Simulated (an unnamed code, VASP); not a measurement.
# CuO in VASP and in the unnamed code

```
Cu O
1.0
     2.04260   -2.04947    0.00000
     2.04260    2.04947    0.00000
     0.00000    0.00000    5.12590
Cu O
2 2
Cartesian
  1.0213 1.0247 0.0000
  1.0213 -1.0247 2.5629
  2.0426 0.0000 1.2815
  2.0426 0.0000 3.8444
```

Alike in both runs: functional r2SCAN; k mesh 14 × 14 × 8; occupations gaussian, width 0.1 eV; no spin polarisation.

The unnamed code relaxed the structure, and its values are those at the end. VASP's run is a single point on that final structure, the one shown.

|  | VASP | unnamed code |
| --- | --- | --- |
| version | VASP 6.6.1 | unnamed code |
| potentials or method | VASP PAW PBE potentials, release 64 (Cu, O) | scalar-relativistic, plane waves, PAW |
| plane-wave cutoff (eV) | 520 | 500 |
| valence electrons in the cell | 34 | 50 |

```tsv
	VASP	unnamed code	unnamed code less VASP
gap on the k mesh at the Fermi level (eV)	none	none	-
pressure (GPa)	1.0	0.0	-0.97
```

VASP's potentials were made for PBE, not for r2SCAN. A gap of «none» marks a metal or a gap that the smearing closes. VASP's potentials hold 34 valence electrons a cell and the unnamed code's 50, so a difference there can come from the potentials and not from the codes.

Cost of the runs:

|  | VASP | unnamed code |
| --- | --- | --- |
| wall time | not given | 263 s |
| run on | 1 core | 1 thread |
| processor | AMD EPYC 7R13 (Zen 3) | Intel Xeon at 2.7 GHz |
| launch command | `mpirun -np 1 vasp_std > vasp.out` | `dft run input.yaml --threads 1 --pin off --max-ram 2560MiB --backend cpu --events-out ev --progress --plain --runs-dir out` |

Each time is that of a single run on a host shared with other jobs, which can slow it. The unnamed code's time covers its whole relaxation, of 7 steps. The unnamed code was a development build.
